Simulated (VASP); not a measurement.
Write the native input for VASP 6.6.1 that does the following.

* Task: relaxation of cell and atoms
* Functional: PBE
* Dispersion: D4
* Potentials or basis: VASP PAW PBE potentials, release 64 (Sn_d, S)
* Cutoff: 500 eV
* k mesh: 3 × 7 × 6
* Occupations: fermi-dirac, width 0.05 eV
* Spin: no spin polarisation
* Dipole correction: no
* Further INCAR settings: ALGO = Normal; EDIFF = 1e-07; IBRION = 2; EDIFFG = -0.01; NSW = 60; ISIF = 3

The structure of SnS lies in POSCAR:

```
SnS
1.0
   11.2000000000      0.0000000000      0.0000000000
    0.0000000000      3.9870000000      0.0000000000
    0.0000000000      0.0000000000      4.3340000000
Sn S
4 4
Direct
    0.8806000000      0.7500000000      0.8802000000
    0.6194000000      0.2500000000      0.3802000000
    0.3806000000      0.7500000000      0.6198000000
    0.1194000000      0.2500000000      0.1198000000
    0.1492000000      0.7500000000      0.5207000000
    0.3508000000      0.2500000000      0.0207000000
    0.6492000000      0.7500000000      0.9793000000
    0.8508000000      0.2500000000      0.4793000000
```

One way to write it, as run:

INCAR

```
SYSTEM = SnS
PREC = Accurate
ENCUT = 500
EDIFF = 1E-7
ISMEAR = -1
SIGMA = 0.05
LREAL = .FALSE.
LASPH = .TRUE.
NELM = 120
ALGO = Normal
ISIF = 3
LWAVE = .FALSE.
LCHARG = .FALSE.
GGA = PE
IVDW = 13
IBRION = 2
NSW = 60
EDIFFG = -0.01
GGA_COMPAT = .FALSE.
NELMIN = 4
```

KPOINTS

```
Automatic mesh
0
G
  3 7 6
  0 0 0
```

Potentials or basis: VASP PAW PBE potentials, release 64 (Sn_d, S).

Run with:

```bash
$ cat potpaw_PBE.64/Sn_d/POTCAR potpaw_PBE.64/S/POTCAR > POTCAR
$ mpirun -np 1 vasp_std > vasp.out
```

Results of the run:

The relaxed volume is 23.78 Å³/atom and the relaxed cell is a = 11.158 Å, b = 3.991 Å, c = 4.271 Å, α = 90.00°, β = 90.00°, γ = 90.00°. The space group after relaxing (to 0.1 Å) is Pnma (No. 62) and the energy gained by relaxing is 1.5 meV/atom. The ionic steps are 19 and the pressure after relaxing is 0.0 GPa. The largest force after relaxing is 0.007 eV/Å. The band gap on the k mesh is 0.85 eV (least direct gap 0.90 eV) and the dispersion energy per atom is -0.379 eV.

Caveat: spin-orbit coupling is left out, which moves the levels of the heavy elements; an odd mesh through Γ misses points on the zone boundary, where band edges can lie.

Wall time 80 min on 1 thread of Intel(R) Xeon(R) Platinum 8259CL CPU @ 2.50GHz (Skylake/Cascade Lake) (shared host), peak memory 0.41 GiB.
